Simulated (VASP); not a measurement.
# Al6N5 (a cell with a defect): single point with PBEsol

System: Al6N5 (a cell with a defect).

```
Al N
1.0
    -3.30147    0.00000    4.13987
     1.65073   -2.85916    4.13987
     1.65073    2.85916    4.13987
Al N
6 5
Cartesian
  1.6507 -0.9531 7.2448
  0.0000 1.9061 7.2448
  -1.6507 -0.9531 7.2448
  -1.6507 0.9531 5.1748
  1.6507 0.9531 5.1748
  0.0000 -1.9061 5.1748
  0.0000 1.9061 5.1748
  -1.6507 -0.9531 5.1748
  -1.3163 0.7600 6.8891
  1.6507 0.9531 7.2448
  0.0000 -1.9061 7.2448
```

This cell differs from its parent crystal: atoms taken out, atom 9 moved 0.000 of the way to it and -0.525 Å across, host rigid.

```
Program             : VASP 6.6.1
Task                : single point
Functional          : PBEsol
Potentials or basis : VASP PAW PBE potentials, release 64 (Al, N)
Cutoff              : 520 eV
k mesh              : 6 × 6 × 6
Occupations         : gaussian, width 0.05 eV
Spin                : no spin polarisation
```

The largest force is 6.584 eV/Å.

Forces on the atoms (eV/Å):
```
Al   0.203 -0.148  2.235
Al   1.544  0.994  0.266
Al   0.049 -1.815 -2.276
Al   1.373 -0.756 -3.111
Al   0.260  1.706  0.640
Al  -1.739 -0.854  0.060
N    1.299  0.142 -1.536
N   -0.588 -0.993 -1.386
N   -3.754  1.723  5.127
N    1.098 -0.367  0.095
N    0.255  0.366 -0.114
```

Levels at points of the mesh, in eV from the Fermi level:
| k point | band 16 | band 17 | band 18 | band 19 | band 20 | band 21 | band 22 | band 23 | band 24 | band 25 |
| --- | --- | --- | --- | --- | --- | --- | --- | --- | --- | --- |
| (0.00, 0.00, 0.00) | -1.83 | -1.60 | -0.53 | -0.39 | 0.00 | 0.49 | 3.57 | 4.16 | 4.90 | 5.63 |
| (0.50, 0.00, 0.00) | -2.01 | -1.03 | -0.95 | -0.36 | -0.05 | 0.11 | 3.07 | 3.69 | 4.47 | 5.59 |
| (0.00, 0.50, 0.00) | -1.95 | -1.30 | -1.03 | -0.52 | -0.08 | 0.12 | 2.92 | 4.09 | 4.81 | 5.98 |
| (0.00, 0.00, 0.50) | -2.09 | -1.57 | -1.12 | -0.65 | -0.16 | 0.57 | 3.05 | 3.77 | 4.60 | 5.89 |
| (0.50, 0.50, 0.00) | -1.89 | -1.58 | -1.29 | -0.57 | -0.30 | 0.14 | 3.57 | 4.03 | 4.54 | 5.81 |
| (0.50, 0.00, 0.50) | -1.93 | -1.69 | -1.32 | -0.63 | -0.18 | 0.27 | 3.48 | 3.86 | 4.01 | 5.66 |
| (0.00, 0.50, 0.50) | -2.07 | -1.72 | -1.45 | -0.65 | -0.32 | -0.22 | 3.45 | 3.83 | 4.84 | 5.55 |
| (0.50, 0.50, 0.50) | -1.81 | -1.74 | -1.54 | -1.38 | -1.20 | 0.87 | 3.30 | 3.65 | 4.05 | 6.38 |

Wall time 13 min on 1 thread of Intel Xeon 8259CL, with other jobs on the host, peak memory 0.44 GiB.

Caveat: the cell carries a net charge on a neutralising background, which shifts energy and pressure; the cell differs from its parent crystal (atoms taken out, atom 9 moved 0.000 of the way to it and -0.525 Å across, host rigid); the cell is charged against a uniform background, so pressure and absolute levels hang on convention; the PAW data sets were made with another functional, which shifts forces and pressure a little.
